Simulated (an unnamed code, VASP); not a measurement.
Given: the input of a run of VASP 6.6.1 on CdSe.

The input INCAR:

```
PREC = Accurate
ENCUT = 600
EDIFF = 1E-6
ISMEAR = -1
SIGMA = 0.05
LREAL = False
LASPH = True
NELM = 150
ALGO = Normal
ISIF = 3
LWAVE = False
LCHARG = False
MAGMOM = 0 0 0 0 0 0
LORBIT = 11
LSORBIT = True
GGA_COMPAT = False
LORBMOM = True
GGA = PE
IBRION = 2
NSW = 80
EDIFFG = -0.01
```

KPOINTS

```
regular mesh
0
Gamma
  6 6 6
```

The input POSCAR:

```
CdSe
1.0
    0.0000000000      3.0702711986      3.0702711986
    3.0702711986      0.0000000000      3.0702711986
    3.0702711986      3.0702711986      0.0000000000
Cd Se
1 1
Direct
    0.0000000000      0.0000000000      0.0000000000
    0.2500000000      0.2500000000      0.2500000000
```

Potentials or basis: VASP PAW PBE potentials, release 64 (Cd, Se).

Launch:

```console
$ cat potpaw_PBE.64/Cd/POTCAR potpaw_PBE.64/Se/POTCAR > POTCAR
$ mpirun -np 1 vasp_ncl > vasp.out
```

**Question.** Set up the same calculation for the unnamed code. Potentials there: all-electron LAPW, relativistic spinors.

**Answer.** As run (the cutoff follows the program's own potentials):

Contents of input.yaml:

```yaml
crystal:
  lattice:
    - [0.0, 3.0702711986, 3.0702711986]
    - [3.0702711986, 0.0, 3.0702711986]
    - [3.0702711986, 3.0702711986, 0.0]
  atoms:
    - { symbol: Cd, position: [0.0, 0.0, 0.0] }
    - { symbol: Se, position: [0.25, 0.25, 0.25] }
kpoints:
  mp_grid: { grid: [6, 6, 6] }
scf:
  occupations: { method: fermi_dirac, width: 0.05 }
hamiltonian:
  xc: pbe
  pseudopotentials: { kind: all_electron, lapw: { basis_error: 0.001 } }
magnetization:
  noncollinear: true
  spin_orbit: true
output:
  forces: true
  stress: true
relax:
  f_tol: 0.01
  max_steps: 60
  cell: {}
```

Potentials or basis: all-electron LAPW, relativistic spinors.

Launch:

```sh
$ dft run input.yaml --threads 1 --pin off --max-ram 3072MiB --backend cpu --events-out ev --progress --plain --runs-dir out
```

Both were run:

|  | VASP | unnamed code | unnamed code less VASP |
| --- | --- | --- | --- |
| relaxed volume (Å³/atom) | 29.87 | 29.74 | -0.129 |
| relaxed length of the cell vector where the two differ most in proportion (Å) | 4.388 | 4.382 | -0.0063 |

The unnamed code ran all-electron here, and VASP with PAW potentials.

Cost of the runs:

|  | VASP | unnamed code |
| --- | --- | --- |
| wall time | not given | 115 s |
| run on | 1 core | 1 thread |
| processor | Intel Xeon 6975P-C (Granite Rapids) | Arm Neoverse V2 |
| launch command | `mpirun -np 1 vasp_ncl > vasp.out` | `dft run input.yaml --threads 1 --pin off --max-ram 3072MiB --backend cpu --events-out ev --progress --plain --runs-dir out` |

Each run was timed once on a shared host, so it is rough. The unnamed code's time covers its whole relaxation, of 4 steps. The unnamed code was a development build. These times show the scale of the cost.
